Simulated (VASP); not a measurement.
# Na9Cl8 (a cell with a defect) in VASP: single point with PBE

Aim: the single point of Na9Cl8 (a cell with a defect) with PBE.

Everything below comes from runs of VASP 6.6.1. Logs are shortened: lines on timing, memory, paths and dates and some standing lists are left out, and cuts for length are marked.

### 1 The cell of the first run

The cell holds a defect, 17 atoms: a = 7.976 Å, b = 7.976 Å, c = 7.976 Å, α = 60.00°, β = 60.00°, γ = 60.00°.

### 2 Single point, PBE, collinear spin, zero start

Contents of INCAR:

```
SYSTEM = Na9Cl8
ALGO     = Normal         ! electronic algorithm
EDIFF    = 1E-6           ! SCF threshold, eV
ENCUT    = 520            ! plane-wave cutoff, eV
GGA      = PE             ! functional
ISIF     = 2              ! what is computed and relaxed
ISMEAR   = -1             ! smearing method
ISPIN    = 2              ! spin polarisation
LASPH    = .True.         ! aspherical terms in the spheres
LCHARG   = .False.        ! write CHGCAR
LORBIT   = 11             ! projections on sites
LREAL    = Auto         
LWAVE    = .False.        ! write WAVECAR
MAGMOM   = 0 0 0 0 0 0 0 0 0 0 0 0 0 0 0 0 0 ! initial moments
NBANDS   = 78             ! bands
NELM     = 150            ! most SCF steps
PREC     = Accurate       ! precision mode
SIGMA    = 0.02           ! smearing width, eV
```

Contents of KPOINTS:

```
k-points
0
Gamma
  2 2 2
  0 0 0
```

Contents of POSCAR:

```
Na9Cl8
1.0
    0.0000000000      5.6401000000      5.6401000000
    5.6401000000      0.0000000000      5.6401000000
    5.6401000000      5.6401000000      0.0000000000
Na Cl
9 8
Direct
    0.0053796032      0.0054482190     -0.0065772770
    0.0053661283      0.0054272974      0.4956606266
   -0.0056463538      0.5086145636     -0.0015180582
   -0.0704062871      0.5481127108      0.5110656726
    0.5089256396     -0.0056911225     -0.0016465134
    0.5465797592     -0.0684236982      0.5108438680
    0.5050201238      0.5048625024     -0.0186769738
    0.5050377653      0.5048746476      0.5088421305
    0.3216408397      0.3244037340      0.4270107800
    0.2474070495      0.2465418166      0.2142244818
    0.2474081133      0.2465260368      0.7918771830
    0.2454452935      0.7363491782      0.2590666832
    0.2521684899      0.7562017517      0.7457437811
    0.7355721530      0.2455760536      0.2593937164
    0.7563518377      0.2521063456      0.7457025585
    0.7528928565      0.7536072055      0.2294090530
    0.7529290261      0.7536440843      0.7638979805
```

Potentials or basis: VASP PAW PBE potentials, release 64 (Na_pv, Cl).

Started as:

```sh
$ cat potpaw_PBE.64/Na_pv/POTCAR potpaw_PBE.64/Cl/POTCAR > POTCAR
$ mpirun -np 1 vasp_std > vasp.out
```

OUTCAR:

```text
SYSTEM = Na9Cl8
   EDIFF = 1E-6
   ENCUT = 520
   GGA = PE
   ISIF = 2
   ISMEAR = -1
   ISPIN = 2
   LASPH = .True.
   LORBIT = 11
   LREAL = Auto
   NELM = 150
   PREC = Accurate

 ion  position               nearest neighbor table
   1  0.005  0.005  0.993-
   2  0.005  0.005  0.496-
   3  0.994  0.509  0.998-  11 2.66  10 2.66  16 2.68  17 2.69
   4  0.930  0.548  0.511-  16 2.63  17 2.63   9 2.63  15 2.69
   5  0.509  0.994  0.998-  11 2.65  10 2.65  16 2.68  17 2.68
   6  0.547  0.932  0.511-  16 2.63  17 2.63   9 2.64  13 2.69
   7  0.505  0.505  0.981-
   8  0.505  0.505  0.509-
   9  0.322  0.324  0.427-  11 2.46  10 2.46   4 2.63   6 2.64  12 2.72  14 2.73
  10  0.247  0.247  0.214-   9 2.46   5 2.65   3 2.66
  11  0.247  0.247  0.792-   9 2.46   5 2.65   3 2.66
  12  0.245  0.736  0.259-   9 2.72
  13  0.252  0.756  0.746-   6 2.69
  14  0.736  0.246  0.259-   9 2.73
  15  0.756  0.252  0.746-   4 2.69
  16  0.753  0.754  0.229-   4 2.63   6 2.63   5 2.68   3 2.68
  17  0.753  0.754  0.764-   4 2.63   6 2.63   5 2.68   3 2.69

  LATTYP: Found a face centered cubic cell.
 ALAT       =    11.2802000000

  Lattice vectors:

 A1 = (   0.0000000000,   5.6401000000,   5.6401000000)
 A2 = (   5.6401000000,   0.0000000000,   5.6401000000)
 A3 = (   5.6401000000,   5.6401000000,   0.0000000000)

Analysis of symmetry for initial positions (statically):
=====================================================================
 Subroutine PRICEL returns:
 Original cell was already a primitive cell.

 Routine SETGRP: Setting up the symmetry group for a
 face centered cubic supercell.

 Subroutine GETGRP returns: Found  1 space group operations
 (whereof  1 operations were pure point group operations)
 out of a pool of 48 trial point group operations.

The static configuration has the point symmetry C_1 .

Analysis of symmetry for dynamics (positions and initial velocities):
=====================================================================
 Subroutine PRICEL returns:
 Original cell was already a primitive cell.

 Routine SETGRP: Setting up the symmetry group for a
 face centered cubic supercell.

 Subroutine GETGRP returns: Found  1 space group operations
 (whereof  1 operations were pure point group operations)
 out of a pool of 48 trial point group operations.

The dynamic configuration has the point symmetry C_1 .
[... 163 lines left out ...]

 number of electron     118.9999997 magnetization      -0.0048524

 number of electron     118.9999997 magnetization       0.0003530

 Free energy of the ion-electron system (eV)
  ---------------------------------------------------
  ext. energy  EPLUGINS =         0.00000000
  ---------------------------------------------------
  free energy    TOTEN  =       -52.02746115 eV

  energy without entropy =      -52.01806515  energy(sigma->0) =      -52.02276315

 E-fermi :   5.7078     XC(G=0):  -8.4262

 val. band max:        5.7042820678   @ k =   0.5000   0.0000   0.0000
 cond. band min:       5.8252386761   @ k =   0.5000   0.0000   0.0000
 fundamental gap:      0.1209566083
 Fermi energy:         5.7077890851

 spin component 1

 k-point     1 :       0.0000    0.0000    0.0000
  band No.  band energies     occupation
      1     -21.7673      1.00000
      2     -21.6954      1.00000
      3     -21.5923      1.00000
      4     -21.5718      1.00000
      5     -21.5351      1.00000
      6     -21.5346      1.00000
[... 581 lines left out ...]
     70       8.5173      0.00000
     71       8.8238      0.00000
 Fermi energy:         5.7077890851

 spin component 2

 k-point     1 :       0.0000    0.0000    0.0000
  band No.  band energies     occupation
      1     -21.7673      1.00000
      2     -21.6954      1.00000
      3     -21.5924      1.00000
      4     -21.5718      1.00000
      5     -21.5352      1.00000
      6     -21.5346      1.00000
[... 581 lines left out ...]
     70       8.5174      0.00000
     71       8.8239      0.00000
 [bands above 71 left out]

------------------------ aborting loop because EDIFF is reached ----------------------------------------

  FORCE on cell =-STRESS in cart. coord.  units (eV):
  Direction    XX          YY          ZZ          XY          YZ          ZX
  --------------------------------------------------------------------------------------
  -------------------------------------------------------------------------------------
  Total       12.9122154     12.9133676      7.8649914      0.4999695     -0.0058325      0.0073642
  in kB       57.6528708     57.6580154     35.1170823      2.2323570     -0.0260419      0.0328812
  external PRESSURE =      50.1426562 kB  Pullay stress =       0.0000000 kB

 VOLUME and BASIS-vectors are now :
 -----------------------------------------------------------------------------
  energy-cutoff  :      520.00
  volume of cell :      358.83
      direct lattice vectors                 reciprocal lattice vectors
     0.000000000  5.640100000  5.640100000    -0.088650910  0.088650910  0.088650910
     5.640100000  0.000000000  5.640100000     0.088650910 -0.088650910  0.088650910
     5.640100000  5.640100000  0.000000000     0.088650910  0.088650910 -0.088650910

 POSITION                                       TOTAL-FORCE (eV/Angst)
 -----------------------------------------------------------------------------------
      5.63373      5.63335      0.06107        -0.006881     -0.007713     -0.008667
      2.82619      2.82584      0.06088         0.007651      0.006755     -0.008365
      8.50018     11.23979      8.47689        -0.010156      0.009902     -0.007445
      5.97387      8.12546      8.33441        -0.029504      0.029456     -0.081066
     11.23881      8.50120      8.47839         0.009826     -0.010075     -0.007494
      8.13539      5.96397      8.33695         0.031429     -0.031477     -0.078546
[... 9 lines left out ...]
      5.54431      5.54028      8.49681         0.005881      0.008513     -0.020399
      8.55909      8.55506      8.49722        -0.007776     -0.005026     -0.021332
 -----------------------------------------------------------------------------------
    total drift:                                0.000995     -0.000347      0.004179

  FREE ENERGIE OF THE ION-ELECTRON SYSTEM (eV)
  ---------------------------------------------------
  free  energy   TOTEN  =       -52.0274611506 eV

  energy  without entropy=      -52.0180651465  energy(sigma->0) =      -52.02276315

 total charge

# of ion       s       p       d       tot
------------------------------------------
    1        0.050   5.979   0.000   6.029
    2        0.050   5.979   0.000   6.029
    3        0.053   5.989   0.000   6.043
    4        0.081   5.985   0.000   6.066
    5        0.054   5.990   0.000   6.043
    6        0.079   5.985   0.000   6.065
[... 9 lines left out ...]
   16        1.596   3.601   0.000   5.197
   17        1.596   3.601   0.000   5.197
--------------------------------------------------
tot         13.388  82.549   0.000  95.936

 magnetization (x)

# of ion       s       p       d       tot
------------------------------------------
    1        0.000   0.000   0.000   0.000
    2        0.000   0.000   0.000   0.000
    3        0.000   0.000   0.000   0.000
    4        0.000   0.000   0.000   0.000
    5        0.000   0.000   0.000   0.000
    6        0.000   0.000   0.000   0.000
[... 9 lines left out ...]
   16        0.000   0.000   0.000   0.000
   17        0.000   0.000   0.000   0.000
--------------------------------------------------
tot          0.000   0.000   0.000   0.000
```

OSZICAR:

```text
N       E                     dE             d eps       ncg     rms          rms(c)
DAV:   1     0.140535376773E+04    0.14054E+04   -0.55814E+04  2496   0.164E+03
DAV:   2     0.180668188043E+03   -0.12247E+04   -0.11682E+04  2592   0.440E+02
DAV:   3    -0.389185644126E+02   -0.21959E+03   -0.21561E+03  2878   0.190E+02
DAV:   4    -0.532768628971E+02   -0.14358E+02   -0.14211E+02  2960   0.472E+01
DAV:   5    -0.537694809026E+02   -0.49262E+00   -0.49055E+00  3352   0.896E+00    0.112E+01
DAV:   6    -0.521661949965E+02    0.16033E+01   -0.27358E+00  3178   0.520E+00    0.718E+00
DAV:   7    -0.520113699120E+02    0.15483E+00   -0.10616E+00  3440   0.318E+00    0.315E+00
DAV:   8    -0.520265937086E+02   -0.15224E-01   -0.92454E-02  3028   0.134E+00    0.498E-01
DAV:   9    -0.520263510065E+02    0.24270E-03   -0.11671E-02  3216   0.458E-01    0.252E-01
DAV:  10    -0.520269953182E+02   -0.64431E-03   -0.10667E-03  3412   0.137E-01    0.173E-01
DAV:  11    -0.520275198749E+02   -0.52456E-03   -0.67643E-04  3112   0.145E-01    0.141E-01
DAV:  12    -0.520275638309E+02   -0.43956E-04   -0.69752E-05  3034   0.321E-02    0.163E-01
DAV:  13    -0.520274511665E+02    0.11266E-03   -0.40958E-04  2624   0.431E-02    0.488E-02
DAV:  14    -0.520274571155E+02   -0.59490E-05   -0.33749E-05  2656   0.332E-02    0.609E-02
DAV:  15    -0.520274625116E+02   -0.53961E-05   -0.11304E-04  2664   0.399E-02    0.262E-02
DAV:  16    -0.520274614685E+02    0.10431E-05   -0.23168E-05  2656   0.149E-02    0.120E-02
DAV:  17    -0.520274611506E+02    0.31793E-06   -0.20455E-06  2416   0.638E-03
   1 F= -.52027461E+02 E0= -.52022763E+02  d E =-.939600E-02  mag=    -0.0005
```

stdout:

```text
POSCAR found type information on POSCAR NaCl
 POSCAR found :  2 types and      17 ions
 scaLAPACK will be used
 LDA part: xc-table for (Slater+PW92), standard interpolation
 POSCAR, INCAR and KPOINTS ok, starting setup
 FFT: planning ... GRIDC
 FFT: planning ... GRID_SOFT
 FFT: planning ... GRID
 WAVECAR not read
 entering main loop
```

Wall time 18 min (1 thread of AMD EPYC 7R43 (Zen 3), shared host); peak memory 0.75 GiB.

Results:

| Quantity | Value |
| --- | --- |
| Free energy | -52.0275 eV |
| Pressure | 5.0 GPa |
| Largest force | 0.357 eV/Å |
| Net moment | 0.00 μB per cell |
| Valence electrons inside the program's atomic spheres | Na 6.03, 6.04, 6.07, 6.12 (each value once); Cl 5.19, 5.17, 5.18, 5.20 (each value once) |

Forces on the atoms (eV/Å):
```
Na  -0.007 -0.008 -0.009
Na   0.008  0.007 -0.008
Na  -0.010  0.010 -0.007
Na  -0.030  0.029 -0.081
Na   0.010 -0.010 -0.007
Na   0.031 -0.031 -0.079
Na  -0.065 -0.065  0.052
Na   0.064  0.063  0.051
Na  -0.004  0.004  0.357
Cl  -0.004 -0.004 -0.073
Cl   0.003  0.003 -0.073
Cl  -0.005  0.005  0.022
Cl  -0.008  0.010 -0.059
Cl   0.008 -0.008  0.017
Cl   0.011 -0.009 -0.062
Cl   0.006  0.009 -0.020
Cl  -0.008 -0.005 -0.021
```

Levels at points of the mesh, in eV from the Fermi level:
Spin up:
| k point | band 57 | band 58 | band 59 | band 60 | band 61 | band 62 | band 63 | band 64 |
| --- | --- | --- | --- | --- | --- | --- | --- | --- |
| (0.00, 0.00, 0.00) | -6.25 | -6.24 | -6.15 | -1.34 | 0.66 | 0.77 | 0.82 | 0.94 |
| (0.50, 0.00, 0.00) | -6.42 | -6.32 | -6.22 | 0.00 | 0.12 | 1.25 | 1.46 | 1.73 |
| (0.00, 0.50, 0.00) | -6.42 | -6.32 | -6.21 | -0.01 | 0.12 | 1.25 | 1.46 | 1.74 |
| (0.00, 0.00, 0.50) | -6.41 | -6.32 | -6.24 | -0.05 | 0.28 | 1.30 | 1.36 | 1.61 |
| (0.50, 0.50, 0.50) | -6.41 | -6.32 | -6.24 | -0.05 | 0.28 | 1.30 | 1.37 | 1.61 |
| (0.50, 0.50, 0.00) | -6.45 | -6.45 | -6.31 | 0.30 | 0.67 | 1.35 | 1.52 | 1.75 |
| (0.00, 0.50, 0.50) | -6.51 | -6.42 | -6.28 | 0.41 | 0.52 | 1.52 | 1.72 | 1.79 |
| (0.50, 0.00, 0.50) | -6.51 | -6.42 | -6.28 | 0.41 | 0.52 | 1.52 | 1.72 | 1.79 |
Spin down:
```tsv
k point	band 57	band 58	band 59	band 60	band 61	band 62	band 63	band 64
(0.00, 0.00, 0.00)	-6.25	-6.24	-6.15	-1.34	0.66	0.77	0.82	0.94
(0.50, 0.00, 0.00)	-6.42	-6.32	-6.22	0.00	0.12	1.25	1.46	1.73
(0.00, 0.50, 0.00)	-6.42	-6.32	-6.21	-0.01	0.12	1.25	1.46	1.74
(0.00, 0.00, 0.50)	-6.41	-6.32	-6.24	-0.05	0.28	1.30	1.37	1.61
(0.50, 0.50, 0.50)	-6.41	-6.32	-6.24	-0.05	0.28	1.30	1.37	1.61
(0.50, 0.50, 0.00)	-6.45	-6.44	-6.31	0.30	0.67	1.35	1.52	1.75
(0.00, 0.50, 0.50)	-6.51	-6.42	-6.28	0.41	0.52	1.52	1.72	1.79
(0.50, 0.00, 0.50)	-6.51	-6.42	-6.28	0.41	0.52	1.52	1.72	1.79
```

Caveat: the k points lie up to 0.48 Å⁻¹ apart; no moment was typed at the start, so none could form.
